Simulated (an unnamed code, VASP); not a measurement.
## One calculation of In4Bi3P, two programs

POSCAR

```
In4Bi3P
1.0
   -3.2368688079      3.2368688079      6.4534182544
    3.2368688079     -3.2368688079      6.4534182544
    3.2368688079      3.2368688079     -6.4534182544
P In Bi
1 4 3
Direct
    0.0000000000      0.0000000000      0.0000000000
    0.6554821475      0.6554821475      0.5447588137
    0.8892766662      0.3445178525      0.0000000000
    0.1107233338      0.1107233338      0.4552411863
    0.3445178525      0.8892766662      0.0000000000
    0.2500000000      0.7500000000      0.5000000000
    0.5000000000      0.5000000000      0.0000000000
    0.7500000000      0.2500000000      0.5000000000
```

File INCAR.step1:

```
SYSTEM = In4Bi3P
PREC = Accurate
ENCUT = 550
ISMEAR = -1
SIGMA = 0.02
LREAL = .FALSE.
LASPH = .TRUE.
NELM = 120
NBANDS = 61
GGA = PE
ALGO = Normal
EDIFF = 1E-5
LWAVE = .TRUE.
LCHARG = .FALSE.
GGA_COMPAT = .FALSE.
```

Contents of INCAR.step2:

```
SYSTEM = In4Bi3P
PREC = Accurate
ENCUT = 550
EDIFF = 1E-6
ISMEAR = -1
SIGMA = 0.02
LREAL = .FALSE.
LASPH = .TRUE.
NELM = 120
ALGO = Normal
ISIF = 2
LWAVE = .FALSE.
LCHARG = .FALSE.
METAGGA = R2SCAN
LMIXTAU = .TRUE.
NBANDS = 61
ISTART = 1
GGA_COMPAT = .FALSE.
```

KPOINTS

```
regular mesh
0
G
  4 4 4
  0 0 0
```

Input for the unnamed code:

```yaml
crystal:
  lattice:
    - [-3.2368688079, 3.2368688079, 6.4534182544]
    - [3.2368688079, -3.2368688079, 6.4534182544]
    - [3.2368688079, 3.2368688079, -6.4534182544]
  atoms:
    - { symbol: P, position: [0.0, 0.0, 0.0] }
    - { symbol: In, position: [0.6554821475, 0.6554821475, 0.5447588137] }
    - { symbol: Bi, position: [0.25, 0.75, 0.5] }
    - { symbol: In, position: [0.8892766662, 0.3445178525, 0.0] }
    - { symbol: Bi, position: [0.5, 0.5, 0.0] }
    - { symbol: In, position: [0.1107233338, 0.1107233338, 0.4552411863] }
    - { symbol: Bi, position: [0.75, 0.25, 0.5] }
    - { symbol: In, position: [0.3445178525, 0.8892766662, 0.0] }
kpoints:
  mp_grid: { grid: [4, 4, 4] }
hamiltonian:
  xc: r2scan
scf:
  occupations: { method: fermi_dirac, width: 0.02 }
  n_extra_bands: 6
output:
  forces: true
  stress: true
  eigenvalues: true
```

Alike in both runs: task single point; functional r2SCAN; k mesh 4 × 4 × 4; occupations fermi-dirac, width 0.02 eV; no spin polarisation.

```csv
,VASP,unnamed code
version,VASP 6.6.1,unnamed code
potentials or method,"VASP PAW PBE potentials, release 64 (P, In_d, Bi_d)","plane waves, PAW"
plane-wave cutoff (eV),550,500
valence electrons in the cell,102,102
```

The unnamed code gave:

| Property | Result |
| --- | --- |
| pressure (GPa) | 1.4 |
| rms of the force components (eV/Å) | 0.003 |

**Question.** Estimate VASP's values.

**Answer.** Pressure (GPa): 1.3; rms of the force components (eV/Å): 0.004.

VASP's potentials were made for PBE, not for r2SCAN. With one functional, cell and mesh, what is left measures potentials, basis and numerics.

Spin-orbit coupling is off throughout.

Time and hardware:

|  | unnamed code | VASP |
| --- | --- | --- |
| wall time | 22 s | not given |
| run on | 2 threads | 1 core |
| processor | Arm Neoverse V1 | virtual AMD Turin |
| launch command | `dft run input.yaml --threads 2 --pin off --max-ram 3686MiB --backend cpu --events-out ev --progress --plain --runs-dir out` | `mpirun -np 1 vasp_std > vasp.out` |

Each run was timed once on a shared host, so it is rough. A time includes anything else that the run computed. The unnamed code was a development build.
